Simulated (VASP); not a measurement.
# TiSi6Mo (Cm) in VASP: single point with PBE

Aim: the single point of TiSi6Mo with PBE.

All numbers are computed with VASP 6.6.1; they aren't measurements. Logs are shortened: lines on timing, memory, paths and dates and some standing lists are left out, and cuts for length are marked.

## Step 1: The cell of the first run

It takes space group Cm (No. 8, monoclinic). Conventional cell: a = 17.394 Å, b = 3.433 Å, c = 3.932 Å, α = 90.00°, β = 90.45°, γ = 90.00°. Within 3.5 Å of Ti (site symmetry m) lie 10 Si at 2.60 to 2.75 Å and 2 Mo at 3.32 to 3.41 Å and 2 Ti at 3.43 Å. Si (site symmetry m) has 8 Si at 2.40 to 3.15 Å and 2 Ti at 2.60 Å within 3.2 Å. Within 3.2 Å of Si (site symmetry m) lie 7 Si at 2.40 to 2.81 Å and 2 Mo at 2.49 to 2.62 Å. Si (site symmetry m) has 9 Si at 2.34 to 3.30 Å and 2 Mo at 2.54 Å within 3.3 Å. Si (site symmetry m) has 7 Si at 2.34 to 2.97 Å and 2 Ti at 2.62 to 2.71 Å within 3.1 Å. Within 3.3 Å of Si (site symmetry m) lie 6 Si at 2.46 to 3.30 Å and 4 Mo at 2.65 to 2.70 Å and 2 Ti at 2.75 Å. Si (site symmetry m) has 8 Si at 2.46 to 3.43 Å and 4 Ti at 2.68 to 2.69 Å and 2 Mo at 2.72 Å within 3.5 Å. Within 3.5 Å of Mo (site symmetry m) lie 10 Si at 2.49 to 2.72 Å and 2 Ti at 3.32 to 3.41 Å and 2 Mo at 3.43 Å.

## Step 2: Single point, PBE

Contents of INCAR:

```
SYSTEM = TiSi6Mo
PREC = Accurate
ENCUT = 520
EDIFF = 1E-7
ISMEAR = 0
SIGMA = 0.2
LREAL = .FALSE.
LASPH = .TRUE.
NELM = 100
ALGO = Normal
ISIF = 2
LWAVE = .FALSE.
LCHARG = .FALSE.
GGA = PE
NBANDS = 35
```

Contents of KPOINTS:

```
Automatic mesh
0
G
  6 6 6
  0 0 0
```

Contents of POSCAR:

```
TiSi6Mo
1.0
    0.0000000000      3.4333187185      0.0000000000
   -0.0336443422      0.0000000000      3.9316902808
    8.6970332093     -1.7166593592      0.0058783236
Ti Si Mo
1 6 1
Direct
    0.9230713487      0.0014017205      0.8461426974
    0.3111446175      0.9518607508      0.6222892351
    0.1741442666      0.0138911355      0.3482885332
    0.6865159116      0.5661450455      0.3730318233
    0.8197162251      0.4816454065      0.6394324503
    0.5463614865      0.9963650221      0.0927229730
    0.4587270290      0.5007460101      0.9174540581
    0.0802684356      0.4879449091      0.1605368713
```

Potentials or basis: VASP PAW PBE potentials, release 64 (Ti_sv, Si, Mo_sv).

Started as:

```
cat potpaw_PBE.64/Ti_sv/POTCAR potpaw_PBE.64/Si/POTCAR potpaw_PBE.64/Mo_sv/POTCAR > POTCAR
mpirun -np 1 vasp_std > vasp.out
```

OUTCAR:

```text
SYSTEM = TiSi6Mo
   PREC = Accurate
   ENCUT = 520
   EDIFF = 1E-7
   ISMEAR = 0
   LREAL = .FALSE.
   LASPH = .TRUE.
   NELM = 100
   ISIF = 2
   GGA = PE

 ion  position               nearest neighbor table
   1  0.923  0.001  0.846-   2 2.60   2 2.60   5 2.62   7 2.68   7 2.68   7 2.69   7 2.69   5 2.71
                             6 2.75   6 2.75
   2  0.311  0.952  0.622-   3 2.40   5 2.53   5 2.53   1 2.60   1 2.60   5 2.70   5 2.70   7 3.13
                             4 3.15   4 3.15
   3  0.174  0.014  0.348-   2 2.40   4 2.47   4 2.47   8 2.49   8 2.62   4 2.78   4 2.78   6 2.81
                             6 2.81
   4  0.687  0.566  0.373-   5 2.34   3 2.47   3 2.47   8 2.54   8 2.54   3 2.78   3 2.78   6 2.98
                             2 3.15   2 3.15
   5  0.820  0.482  0.639-   4 2.34   2 2.53   2 2.53   1 2.62   2 2.70   2 2.70   1 2.71   7 2.97
                             7 2.97
   6  0.546  0.996  0.093-   7 2.46   7 2.51   8 2.65   8 2.65   8 2.70   8 2.70   1 2.75   1 2.75
                             3 2.81   3 2.81   4 2.98
   7  0.459  0.501  0.917-   6 2.46   6 2.51   1 2.68   1 2.68   1 2.69   1 2.69   8 2.72   8 2.72
                             5 2.97   5 2.97   2 3.13
   8  0.080  0.488  0.161-   3 2.49   4 2.54   4 2.54   3 2.62   6 2.65   6 2.65   6 2.70   6 2.70
                             7 2.72   7 2.72

  LATTYP: Found a base centered monoclinic cell.
 ALAT       =    17.3940703918
 B/A-ratio  =     0.1973844328
 C/A-ratio  =     0.2260445164
 COS(beta)  =    -0.0078810307

  Lattice vectors:

 A1 = (   8.6970332093,  -1.7166593592,   0.0058783236)
 A2 = (   8.6970332093,   1.7166593593,   0.0058783236)
 A3 = (  -0.0336443422,   0.0000000000,   3.9316902808)

Analysis of symmetry for initial positions (statically):
=====================================================================
 Subroutine PRICEL returns:
 Original cell was already a primitive cell.

 Routine SETGRP: Setting up the symmetry group for a
 base centered monoclinic supercell.

 Subroutine GETGRP returns: Found  2 space group operations
 (whereof  2 operations were pure point group operations)
 out of a pool of  4 trial point group operations.

The static configuration has the point symmetry C_1h.

Analysis of symmetry for dynamics (positions and initial velocities):
=====================================================================
 Subroutine PRICEL returns:
 Original cell was already a primitive cell.

 Routine SETGRP: Setting up the symmetry group for a
 base centered monoclinic supercell.

 Subroutine GETGRP returns: Found  2 space group operations
 (whereof  2 operations were pure point group operations)
 out of a pool of  4 trial point group operations.

The dynamic configuration has the point symmetry C_1h.

 Subroutine INISYM returns: Found  2 space group operations
 (whereof  2 operations are pure point group operations),
 and found     1 'primitive' translations

----------------------------------------------------------------------------------------

                                     Primitive cell

  volume of cell :     117.3997

  direct lattice vectors                    reciprocal lattice vectors
     0.000000000  3.433318718  0.000000000     0.057490537  0.291263376  0.000491959
    -0.033644342  0.000000000  3.931690281    -0.000171910  0.000000000  0.254342063
     8.697033209 -1.716659359  0.005878324     0.114981074  0.000000000  0.000983918

  length of vectors
     3.433318718  3.931834229  8.864837311     0.296883408  0.254342121  0.114985283

  position of ions in fractional coordinates (direct lattice)
     0.923071349  0.001401720  0.846142697
     0.311144617  0.951860751  0.622289235
     0.174144267  0.013891136  0.348288533
     0.686515912  0.566145046  0.373031823
     0.819716225  0.481645407  0.639432450
     0.546361486  0.996365022  0.092722973
     0.458727029  0.500746010  0.917454058
     0.080268436  0.487944909  0.160536871

  ion indices of the primitive-cell ions
   primitive index   ion index
                 1           1
                 2           2
                 3           3
                 4           4
                 5           5
                 6           6
                 7           7
                 8           8

----------------------------------------------------------------------------------------

 KPOINTS: Automatic mesh

Automatic generation of k-mesh.
 Grid dimensions read from file:
 generate k-points for:    6    6    6

 Generating k-lattice:

  Cartesian coordinates                     Fractional coordinates (reciprocal lattice)
     0.009581756  0.048543896  0.000081993     0.166666667  0.000000000  0.000000000
    -0.000028652  0.000000000  0.042390344     0.000000000  0.166666667 -0.000000000
     0.019163512  0.000000000  0.000163986     0.000000000 -0.000000000  0.166666667

  Length of vectors
     0.049480568  0.042390353  0.019164214

  Shift w.r.t. Gamma in fractional coordinates (k-lattice)
     0.000000000  0.000000000  0.000000000

 Subroutine IBZKPT returns following result:
 ===========================================

 Found     68 irreducible k-points:

 Following reciprocal coordinates:
            Coordinates               Weight
  0.000000  0.000000  0.000000      1.000000
  0.166667 -0.000000  0.000000      4.000000
  0.333333  0.000000 -0.000000      4.000000
  0.500000 -0.000000  0.000000      2.000000
  0.000000  0.166667  0.000000      2.000000
  0.166667  0.166667 -0.000000      4.000000
[... 16 lines left out ...]
  0.333333  0.000000  0.166667      4.000000
  0.500000 -0.000000  0.166667      4.000000
 [... further k-points ...]
   k-points           NKPTS =     68   k-points in BZ     NKDIM =     68   number of bands    NBANDS=     35
   number of dos      NEDOS =    301   number of ions     NIONS =      8
   total plane-waves  NPLWV =  58800
   dimension x,y,z NGX =    28 NGY =   30 NGZ =   70
   dimension x,y,z NGXF=    56 NGYF=   60 NGZF=  140
   ions per type =               1   6   1
   NGX,Y,Z   is equivalent  to a cutoff of  13.56, 12.68, 13.13 a.u.
   NGXF,Y,Z  is equivalent  to a cutoff of  27.12, 25.37, 26.25 a.u.
 SYSTEM =  TiSi6Mo
   PREC   = accura    normal or accurate (medium, high low for compatibility)
   ISTART =      0    job   : 0-new  1-cont  2-samecut
   ICHARG =      2    charge: 1-file 2-atom 10-const
   ISPIN  =      1    spin polarized calculation?
   LNONCOLLINEAR =      F non collinear calculations
   LSORBIT =      F    spin-orbit coupling
   LASPH  =      T    aspherical Exc in radial PAW
   ENCUT  =  520.0 eV  38.22 Ry    6.18 a.u.   6.38  7.31 16.48*2*pi/ulx,y,z
   NELM   =    100;   NELMIN=  2; NELMDL= -5     # of ELM steps
   EDIFF  = 0.1E-06   stopping-criterion for ELM
   LREAL  =      F    real-space projection
   EDIFFG = 0.1E-05   stopping-criterion for IOM
   NSW    =      0    number of steps for IOM
   IBRION =     -1    ionic relax: 0-MD 1-quasi-New 2-CG
   NFREE  =      0    steps in history (QN), initial steepest desc. (CG)
   ISIF   =      2    stress and relaxation
   ISYM   =      2    0-nonsym 1-usesym 2-fastsym
   POTIM  = 0.5000    time-step for ionic-motion
   TEBEG  =    0.0;   TEEND  =   0.0 temperature during run
   PSTRESS=    0.0 pullay stress
   NELECT =      50.0000    total number of electrons
   NUPDOWN=      -1.0000    fix difference up-down
   EMIN   =  10.00;   EMAX   =-10.00  energy-range for DOS
   EFERMI =   0.00;   METHOD = LEGACY
   ISMEAR =     0;   SIGMA  =   0.20  broadening in eV -4-tet -1-fermi 0-gaus
   EFERMI_NEDOS =   21; number of points for ismear=-14 and -15
   IALGO  =     38    algorithm
   IMIX   =      4    mixing-type and parameters
     AMIX     =   0.40;   BMIX     =  1.00
     AMIX_MAG =   1.60;   BMIX_MAG =  1.00
  volume/ion in A,a.u.               =      14.67        99.03
  Fermi-wavevector in a.u.,A,eV,Ry     =   1.231712  2.327598 20.641593  1.517114
  Thomas-Fermi vector in A             =   2.366511
   LORBIT       =      0    0 simple, 1 ext, 2 COOP (PROOUT), +10 PAW based schemes
   GGA     = PE    functional components
   LHFCALC =     F    Hartree Fock is set to
   AEXX    =    0.0000 exact exchange contribution
   IVDW    =     0    specifies the selected vdW correction
   LEPSILON=     F    determine dielectric tensor
   LRPA    =     F    only Hartree local field effects (RPA)
 non-spin polarized calculation
 Gauss-broadening in eV      SIGMA  =   0.20
  energy-cutoff  :      520.00
  volume of cell :      117.40
 maximum number of plane-waves:      3190
 NGX is ok and might be reduce to    28

 number of electron      49.9999999 magnetization

 Free energy of the ion-electron system (eV)
  ---------------------------------------------------
  ext. energy  EPLUGINS =         0.00000000
  ---------------------------------------------------
  free energy    TOTEN  =       -52.45977820 eV

  energy without entropy =      -52.40631164  energy(sigma->0) =      -52.43304492

 E-fermi :  10.4722     XC(G=0): -11.5403

 val. band max:       10.4644762168   @ k =   0.3333  -0.1667   0.1667
 cond. band min:      10.4970628568   @ k =   0.3333   0.1667   0.3333
 fundamental gap:      0.0325866400
 Fermi energy:        10.4722483083

 k-point     1 :       0.0000    0.0000    0.0000
  band No.  band energies     occupation
      1     -50.4412      2.00000
      2     -46.4496      2.00000
      3     -24.6928      2.00000
      4     -24.6526      2.00000
      5     -24.4663      2.00000
      6     -22.8210      2.00000
[... 27 lines left out ...]
     34      13.9375      0.00000
     35      14.2185      0.00000

 k-point     2 :       0.1667   -0.0000    0.0000
  band No.  band energies     occupation
      1     -50.4393      2.00000
      2     -46.4481      2.00000
      3     -24.6888      2.00000
      4     -24.6852      2.00000
      5     -24.4629      2.00000
      6     -22.8187      2.00000
[... 27 lines left out ...]
     34      13.9382      0.00000
     35      14.2737      0.00000

 k-point     3 :       0.3333    0.0000   -0.0000
  band No.  band energies     occupation
      1     -50.4357      2.00000
      2     -46.4453      2.00000
      3     -24.7497      2.00000
      4     -24.6806      2.00000
      5     -24.4562      2.00000
      6     -22.8142      2.00000
[... 27 lines left out ...]
     34      13.3903      0.00000
     35      13.4860      0.00000

 k-point     4 :       0.5000   -0.0000    0.0000
  band No.  band energies     occupation
      1     -50.4338      2.00000
      2     -46.4438      2.00000
      3     -24.7817      2.00000
      4     -24.6765      2.00000
      5     -24.4528      2.00000
      6     -22.8119      2.00000
[... 27 lines left out ...]
     34      13.0518      0.00000
     35      13.6884      0.00000

 k-point     5 :       0.0000    0.1667    0.0000
  band No.  band energies     occupation
      1     -50.4409      2.00000
      2     -46.4493      2.00000
      3     -24.6920      2.00000
      4     -24.6520      2.00000
      5     -24.4753      2.00000
      6     -22.8268      2.00000
[... 638 lines left out ...]
 k-point    22 :       0.1667   -0.0000    0.1667
  band No.  band energies     occupation
      1     -50.4393      2.00000
      2     -46.4481      2.00000
      3     -24.6888      2.00000
      4     -24.6852      2.00000
      5     -24.4629      2.00000
      6     -22.8187      2.00000
[... 27 lines left out ...]
     34      13.9435      0.00000
     35      14.1312      0.00000

 k-point    23 :       0.3333    0.0000    0.1667
  band No.  band energies     occupation
      1     -50.4357      2.00000
      2     -46.4453      2.00000
      3     -24.7497      2.00000
      4     -24.6806      2.00000
      5     -24.4562      2.00000
      6     -22.8142      2.00000
[... 27 lines left out ...]
     34      13.5075      0.00000
     35      13.6641      0.00000

 k-point    24 :       0.5000   -0.0000    0.1667
  band No.  band energies     occupation
      1     -50.4338      2.00000
      2     -46.4438      2.00000
      3     -24.7817      2.00000
      4     -24.6765      2.00000
      5     -24.4528      2.00000
      6     -22.8119      2.00000
[... 27 lines left out ...]
     34      13.4299      0.00000
     35      13.5485      0.00000

 [... further k-points ...]

------------------------ aborting loop because EDIFF is reached ----------------------------------------

  FORCE on cell =-STRESS in cart. coord.  units (eV):
  Direction    XX          YY          ZZ          XY          YZ          ZX
  --------------------------------------------------------------------------------------
  -------------------------------------------------------------------------------------
  Total        0.1234299      0.1649690     -0.3489498      0.0000000     -0.0000000     -0.0098803
  in kB        1.6844730      2.2513649     -4.7621870      0.0000000     -0.0000000     -0.1348389
  external PRESSURE =      -0.2754497 kB  Pullay stress =       0.0000000 kB

 VOLUME and BASIS-vectors are now :
 -----------------------------------------------------------------------------
  energy-cutoff  :      520.00
  volume of cell :      117.40
      direct lattice vectors                 reciprocal lattice vectors
     0.000000000  3.433318718  0.000000000     0.057490537  0.291263376  0.000491959
    -0.033644342  0.000000000  3.931690281    -0.000171910  0.000000000  0.254342063
     8.697033209 -1.716659359  0.005878324     0.114981074  0.000000000  0.000983918

 POSITION                                       TOTAL-FORCE (eV/Angst)
 -----------------------------------------------------------------------------------
      7.35888      1.71666      0.01049        -0.010913     -0.000000     -0.020747
      5.38005     -0.00000      3.74608        -0.017374     -0.000000      0.048000
      3.02861      0.00000      0.05666         0.106078      0.000000      0.007891
      3.22522      1.71666      2.22810         0.038545      0.000000      0.000447
      5.54496      1.71666      1.89744        -0.014059     -0.000000     -0.037569
      0.77289      1.71666      3.91794        -0.029554     -0.000000     -0.012950
      7.96228     -0.00000      1.97417        -0.042879     -0.000000      0.001422
      1.37978     -0.00000      1.91939        -0.029843     -0.000000      0.013506
 -----------------------------------------------------------------------------------
    total drift:                                0.000281     -0.000000     -0.000030

  FREE ENERGIE OF THE ION-ELECTRON SYSTEM (eV)
  ---------------------------------------------------
  free  energy   TOTEN  =       -52.4597782000 eV

  energy  without entropy=      -52.4063116392  energy(sigma->0) =      -52.43304492
```

Wall time 5.5 min (1 thread of Intel Xeon Platinum 8375C at 2.90GHz (Ice Lake), shared host); peak memory 0.4 GiB.

What came out:

* Free energy: -52.4598 eV
* Pressure: 0.0 GPa
* Largest force: 0.106 eV/Å
* Band gap on the k mesh: zero (bands 25 and 26 overlap by 0.86 eV)

Forces in eV/Å, atoms in the order of the input:
```
Ti  -0.011  0.000 -0.021
Si  -0.017  0.000  0.048
Si   0.106  0.000  0.008
Si   0.039  0.000  0.000
Si  -0.014  0.000 -0.038
Si  -0.030  0.000 -0.013
Si  -0.043  0.000  0.001
Mo  -0.030  0.000  0.014
```

Stress tensor (GPa, compression positive):
```
 0.17  0.00 -0.01
 0.00  0.23  0.00
-0.01  0.00 -0.48
```

The gap in the log of VASP goes by the Fermi energy; the results here count the filled bands.